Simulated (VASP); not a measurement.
# BP (R3m) in VASP: G0W0 quasiparticle levels with PBE

Aim: the G0W0 quasiparticle levels of BP with PBE.

All numbers are computed with VASP 6.6.1; they aren't measurements. Logs are shortened: lines on timing, memory, paths and dates and some standing lists are left out, and cuts for length are marked.

## (1) The cell of the first run

Symmetry: R3m, No. 160, trigonal system. Conventional cell: a = 3.240 Å, b = 3.240 Å, c = 7.845 Å, α = 90.00°, β = 90.00°, γ = 120.00°. Within 2.6 Å of B (site symmetry 3m) lie 4 P at 1.97 to 1.98 Å. Within 2.6 Å of P (site symmetry 3m) lie 4 B at 1.97 to 1.98 Å.

## (2) G0W0 quasiparticle levels, PBE

Input file POSCAR:

```
BP
1.0
   -0.0176534898      2.2733453358      2.2733453358
    2.2733453358     -0.0176534898      2.2733453358
    2.2733453358      2.2733453358     -0.0176534898
B P
1 1
Direct
   -0.0002845727     -0.0002845727     -0.0002845727
    0.2502845727      0.2502845727      0.2502845727
```

Input file INCAR.step1:

```
SYSTEM = BP
PREC = Accurate
ENCUT = 500
EDIFF = 1E-8
ISMEAR = 0
SIGMA = 0.01
LREAL = .False.
LASPH = .True.
NELM = 100
ALGO = Normal
LWAVE = .True.
LCHARG = .False.
GGA = PE
```

Input file INCAR.step2:

```
SYSTEM = BP
PREC = Accurate
ENCUT = 500
EDIFF = 1E-8
ISMEAR = 0
SIGMA = 0.01
LREAL = .False.
LASPH = .True.
NELM = 1
ALGO = Exact
LWAVE = .True.
LCHARG = .False.
GGA = PE
NBANDS = 103
LOPTICS = .True.
ISTART = 1
```

Input file INCAR.step3:

```
SYSTEM = BP
PREC = Accurate
ENCUT = 500
EDIFF = 1E-8
ISMEAR = 0
SIGMA = 0.01
LREAL = .False.
LASPH = .True.
ALGO = EVGW0
LWAVE = .False.
LCHARG = .False.
GGA = PE
NELMGW = 1
NBANDS = 103
ENCUTGW = 150.0
NOMEGA = 96
PRECFOCK = Fast
ISTART = 1
NBANDSGW = 12
OMEGAMAX = 20
```

Input file KPOINTS:

```
regular mesh
0
Gamma
  6 6 6
  0 0 0
```

Potentials or basis: VASP PAW PBE potentials, release 64 (B_GW, P_GW).

Started as:

```sh
cat potpaw_PBE.64/B_GW/POTCAR potpaw_PBE.64/P_GW/POTCAR > POTCAR
cp INCAR.step1 INCAR
mpirun -np 1 vasp_std > vasp.out
cp INCAR.step2 INCAR
mpirun -np 1 vasp_std > vasp.out
cp INCAR.step3 INCAR
mpirun -np 1 vasp_std > vasp.out
```

OUTCAR:

```text
SYSTEM = BP
   PREC = Accurate
   ENCUT = 500
   EDIFF = 1E-8
   ISMEAR = 0
   LREAL = .False.
   LASPH = .True.
   GGA = PE
   NELMGW = 1
   ENCUTGW = 150.0
   PRECFOCK = Fast
   ISTART = 1

 ion  position               nearest neighbor table
   1  1.000  1.000  1.000-   2 1.97   2 1.98   2 1.98   2 1.98
   2  0.250  0.250  0.250-   1 1.97   1 1.98   1 1.98   1 1.98

  LATTYP: Found a trigonal (rhomboedric) cell.
 ALAT       =     3.2150442730
 COS(alpha) =     0.4922197354

  Lattice vectors:

 A1 = (  -0.0176534898,   2.2733453358,   2.2733453358)
 A2 = (   2.2733453358,  -0.0176534898,   2.2733453358)
 A3 = (   2.2733453358,   2.2733453358,  -0.0176534898)

Analysis of symmetry for initial positions (statically):
=====================================================================
 Subroutine PRICEL returns:
 Original cell was already a primitive cell.

 Routine SETGRP: Setting up the symmetry group for a
 trigonal (rhombohedral) supercell.

 Subroutine GETGRP returns: Found  6 space group operations
 (whereof  6 operations were pure point group operations)
 out of a pool of 12 trial point group operations.

The static configuration has the point symmetry C_3v.

Analysis of symmetry for dynamics (positions and initial velocities):
=====================================================================
 Subroutine PRICEL returns:
 Original cell was already a primitive cell.

 Routine SETGRP: Setting up the symmetry group for a
 trigonal (rhombohedral) supercell.

 Subroutine GETGRP returns: Found  6 space group operations
 (whereof  6 operations were pure point group operations)
 out of a pool of 12 trial point group operations.

The dynamic configuration has the point symmetry C_3v.

 Subroutine INISYM returns: Found  6 space group operations
 (whereof  6 operations are pure point group operations),
 and found     1 'primitive' translations

----------------------------------------------------------------------------------------

                                     Primitive cell

  volume of cell :      23.7714

  direct lattice vectors                    reciprocal lattice vectors
    -0.017653490  2.273345336  2.273345336    -0.217394733  0.219096107  0.219096107
     2.273345336 -0.017653490  2.273345336     0.219096107 -0.217394733  0.219096107
     2.273345336  2.273345336 -0.017653490     0.219096107  0.219096107 -0.217394733

  length of vectors
     3.215044273  3.215044273  3.215044273     0.378505849  0.378505849  0.378505849

  position of ions in fractional coordinates (direct lattice)
     0.999715427  0.999715427  0.999715427
     0.250284573  0.250284573  0.250284573

  ion indices of the primitive-cell ions
   primitive index   ion index
                 1           1
                 2           2

----------------------------------------------------------------------------------------

 KPOINTS: regular mesh

Automatic generation of k-mesh.
 Grid dimensions read from file:
 generate k-points for:    6    6    6

 Generating k-lattice:

  Cartesian coordinates                     Fractional coordinates (reciprocal lattice)
    -0.036232455  0.036516018  0.036516018     0.166666667  0.000000000 -0.000000000
     0.036516018 -0.036232455  0.036516018     0.000000000  0.166666667 -0.000000000
     0.036516018  0.036516018 -0.036232455     0.000000000  0.000000000  0.166666667

  Length of vectors
     0.063084308  0.063084308  0.063084308

  Shift w.r.t. Gamma in fractional coordinates (k-lattice)
     0.000000000  0.000000000  0.000000000

 Subroutine IBZKPT returns following result:
 ===========================================

 Found     32 irreducible k-points:

 Following reciprocal coordinates:
            Coordinates               Weight
  0.000000  0.000000  0.000000      1.000000
  0.166667  0.000000 -0.000000      6.000000
  0.333333  0.000000 -0.000000      6.000000
  0.500000 -0.000000  0.000000      3.000000
  0.166667  0.166667  0.000000      6.000000
  0.333333  0.166667  0.000000     12.000000
[... 16 lines left out ...]
  0.500000  0.500000  0.166667      6.000000
 -0.333333  0.500000  0.166667     12.000000
 [... further k-points ...]
   k-points           NKPTS =     32   k-points in BZ     NKDIM =    216   number of bands    NBANDS=    103
   number of dos      NEDOS =    301   number of ions     NIONS =      2
   total plane-waves  NPLWV =  13824
   dimension x,y,z NGX =    24 NGY =   24 NGZ =   24
   dimension x,y,z NGXF=    48 NGYF=   48 NGZF=   48
   ions per type =               1   1
   NGX,Y,Z   is equivalent  to a cutoff of  12.41, 12.41, 12.41 a.u.
   NGXF,Y,Z  is equivalent  to a cutoff of  24.82, 24.82, 24.82 a.u.
 SYSTEM =  BP
   PREC   = accura    normal or accurate (medium, high low for compatibility)
   ISTART =      1    job   : 0-new  1-cont  2-samecut
   ICHARG =      0    charge: 1-file 2-atom 10-const
   ISPIN  =      1    spin polarized calculation?
   LNONCOLLINEAR =      F non collinear calculations
   LSORBIT =      F    spin-orbit coupling
   LASPH  =      T    aspherical Exc in radial PAW
   ENCUT  =  500.0 eV  36.75 Ry    6.06 a.u.   5.86  5.86  5.86*2*pi/ulx,y,z
   NELM   =     60;   NELMIN=  2; NELMDL=  0     # of ELM steps
   EDIFF  = 0.1E-07   stopping-criterion for ELM
   LREAL  =      F    real-space projection
   EDIFFG = 0.1E-06   stopping-criterion for IOM
   NSW    =      0    number of steps for IOM
   IBRION =     -1    ionic relax: 0-MD 1-quasi-New 2-CG
   NFREE  =      0    steps in history (QN), initial steepest desc. (CG)
   ISIF   =      0    stress and relaxation
   ISYM   =      3    0-nonsym 1-usesym 2-fastsym
   POTIM  = 0.5000    time-step for ionic-motion
   TEBEG  =    0.0;   TEEND  =   0.0 temperature during run
   PSTRESS=    0.0 pullay stress
   NELECT =       8.0000    total number of electrons
   NUPDOWN=      -1.0000    fix difference up-down
   EMIN   =  10.00;   EMAX   =-10.00  energy-range for DOS
   EFERMI =   0.00;   METHOD = LEGACY
   ISMEAR =     0;   SIGMA  =   0.01  broadening in eV -4-tet -1-fermi 0-gaus
   EFERMI_NEDOS =   21; number of points for ismear=-14 and -15
   IALGO  =     38    algorithm
   IMIX   =      4    mixing-type and parameters
     AMIX     =   0.40;   BMIX     =  1.00
     AMIX_MAG =   1.60;   BMIX_MAG =  1.00
  volume/ion in A,a.u.               =      11.89        80.21
  Fermi-wavevector in a.u.,A,eV,Ry     =   1.138727  2.151882 17.642664  1.296699
  Thomas-Fermi vector in A             =   2.275431
   LORBIT       =      0    0 simple, 1 ext, 2 COOP (PROOUT), +10 PAW based schemes
   GGA     = PE    functional components
   LHFCALC =     T    Hartree Fock is set to
   PRECFOCK=fast      Normal, Fast or Accurate (Low or Medium for compatibility)
   ENCUT4O =  -1.0   cutoff for four orbital integrals eV
   NKREDX  =     1    reduce k-point grid by
   NKREDY  =     1    reduce k-point grid by
   NKREDZ  =     1    reduce k-point grid by
   AEXX    =    1.0000 exact exchange contribution
   HFSCREEN=    0.0000 screening length (either q_TF or 0.3 A-1)
   HFSCREENC=   0.0000 screening length for correlation (either q_TF or 0.3 A-1)
   ENCUTFOCK=  -1.0 apply spherical cutoff to Coloumb kernel
   IVDW    =     0    specifies the selected vdW correction
   LEPSILON=     F    determine dielectric tensor
   LRPA    =     F    only Hartree local field effects (RPA)
   LRPAFORCE           =     F    calculate RPA forces
   ENCUTGW             = 150.0    cutoff for response function in eV
   ENCUTGWSOFT         = 120.0    soft cutoff for Coulomb kernel in GW response function in eV
   ENCUTLF             =  -1.0    cutoff for local field effects
   NELMGW              =     1    number of iterations in solving QP/BSE equation
   NELMHF              =     1    number of iterations in the inner HF iteration
   NKREDLFX            =     1    NKREDLFY  =   1   NKREDLFZ  =   1
 non-spin polarized calculation
 Gauss-broadening in eV      SIGMA  =   0.01
  energy-cutoff  :      500.00
  volume of cell :       23.77
 maximum number of plane-waves:       612
  NGX = 14; NGY = 14; NGZ = 14
   NGX = 11   NGY = 11   NGZ = 11
 maximum number of plane-waves:       113
 NGX is ok and might be reduce to    14

 QP shifts <psi_nk| G(iteration)W_0 |psi_nk>: iteration 1
 for sc-GW calculations column KS-energies equals QP-energies in previous step
 and V_xc(KS)=  KS-energies - (<T + V_ion + V_H > + <T+V_H+V_ion>^1  + <V_x>^1)

 k-point   1 :       0.0000    0.0000    0.0000
  band No.  KS-energies  QP-energies   sigma(KS)   V_xc(KS)     V^pw_x(r,r')   Z            occupation Imag(sigma)

      1      -8.3702      -9.0927     -13.0717     -12.0195     -20.3999       0.6866       2.0000       1.2846
      2       6.9102       6.3921     -13.8937     -13.2348     -14.8539       0.7864       2.0000       0.0192
      3       6.9102       6.3921     -13.8937     -13.2348     -14.8539       0.7864       2.0000       0.0192
      4       6.9937       6.4802     -13.9409     -13.2874     -14.9122       0.7859       2.0000       0.0194
      5      10.2520      10.6249     -11.5443     -12.0198      -7.1103       0.7842       0.0000      -0.0556
      6      10.2520      10.6249     -11.5443     -12.0198      -7.1103       0.7842       0.0000      -0.0556
      7      10.4380      10.8179     -11.5561     -12.0417      -7.0607       0.7823       0.0000      -0.0571
      8      14.0601      14.4243     -12.2581     -12.7430      -6.2739       0.7511       0.0000      -0.1190
      9      18.3493      18.2520      -9.5062      -9.3818      -3.3334       0.7824       0.0000      -0.3042
     10      18.9115      19.3686     -11.1057     -11.6962      -4.9372       0.7741       0.0000      -0.2699
     11      18.9115      19.3686     -11.1057     -11.6962      -4.9372       0.7741       0.0000      -0.2699
     12      22.5135      22.5750      -9.8046      -9.8843      -2.7933       0.7720       0.0000      -0.6692

 k-point   2 :       0.1667    0.0000   -0.0000
  band No.  KS-energies  QP-energies   sigma(KS)   V_xc(KS)     V^pw_x(r,r')   Z            occupation Imag(sigma)
[... 353 lines left out ...]
      1      -3.4175      -4.0457     -13.6488     -12.7772     -19.0288       0.7207       2.0000       0.5575
      2      -1.2067      -1.9762     -13.5934     -12.5126     -18.2163       0.7120       2.0000       0.3007
      3       1.7224       1.0076     -12.8331     -11.8751     -15.5606       0.7461       2.0000       0.0764
      4       1.8606       1.1559     -12.8392     -11.8973     -15.5326       0.7482       2.0000       0.0741
      5      10.7537      11.0022     -10.9363     -11.2532      -6.1687       0.7838       0.0000      -0.0645
      6      11.3721      11.6386     -10.8959     -11.2351      -6.0496       0.7857       0.0000      -0.0669
      7      15.9137      16.3108     -11.6501     -12.1849      -5.1792       0.7426       0.0000      -0.2129
      8      16.6054      17.0213     -11.5968     -12.1504      -5.1141       0.7513       0.0000      -0.2370
      9      19.6731      20.1180     -11.7898     -12.3895      -4.5242       0.7417       0.0000      -0.4553
     10      22.8575      23.2996     -11.5119     -12.1036      -3.9066       0.7471       0.0000      -0.6685
     11      23.1463      23.5644     -12.1429     -12.7020      -4.5330       0.7479       0.0000      -0.7163
     12      27.1332      27.3734     -11.5033     -11.8288      -3.7414       0.7381       0.0000      -0.9927

 [... further k-points ...]
```

It took 19 min on 1 thread of AMD EPYC 7R43 (Zen 3), shared host; peak memory 0.51 GiB.

Results:

```
Quasiparticle gap                                   : 1.94 eV
Least direct quasiparticle gap                      : 4.14 eV
Band gap of the starting levels on the mesh         : 1.29 eV
Least direct gap of the starting levels on the mesh : 3.26 eV
```

Caveat: the k points lie up to 0.40 Å⁻¹ apart; bands, screening cutoff and mesh are small and nothing is extrapolated, so the quasiparticle values aren't converged.
